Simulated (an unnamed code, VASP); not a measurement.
SnO in VASP and in the unnamed code

```
CELL_PARAMETERS angstrom
3.48259 0.00000 0.00000
0.00000 3.48259 0.00000
0.00000 0.00000 5.21552
ATOMIC_POSITIONS crystal
Sn 0.00000 0.50000 0.24253
Sn 0.50000 0.00000 0.75747
O 0.00000 0.00000 0.00000
O 0.50000 0.50000 0.00000
```

Alike in both runs: task single point; functional PBEsol; k mesh 12 × 12 × 10; occupations gaussian, width 0.15 eV; no spin polarisation.

```csv
,VASP,unnamed code
version,VASP 6.6.1,unnamed code
potentials or method,"VASP PAW PBE potentials, release 64 (Sn_d, O)","scalar-relativistic, plane waves, PAW"
plane-wave cutoff (eV),520,520
valence electrons in the cell,40,40
```

VASP gave:

```
gap on the k mesh at the Fermi level (eV)                     : none
pressure (GPa)                                                : 13.3
traceless stress, the component that is largest in VASP (GPa) : -14.02
rms of the force components (eV/Å)                            : 0.034
```

Q: What did the unnamed code give for the same quantities?

A: gap on the k mesh at the Fermi level (eV): none; pressure (GPa): 12.9; traceless stress, the component that is largest in VASP (GPa): -14.11; rms of the force components (eV/Å): 0.010.

VASP's potentials were made for PBE, not for PBEsol. Atom by atom the forces differ by 0.044 eV/Å (rms over components). A gap of «none» marks a metal or a gap that the smearing closes.

Run times:

- unnamed code: 17 s of wall time on 1 thread of an Intel Xeon Platinum 8259CL (Skylake/Cascade Lake), started by `dft run input.yaml --threads 1 --pin off --max-ram 2048MiB --backend cpu --events-out ev --progress --plain --runs-dir out`.

Each time is that of a single run on a shared host, so it is rough. A run may also have computed things that aren't shown. The unnamed code was a development build. These times show the scale of the cost.
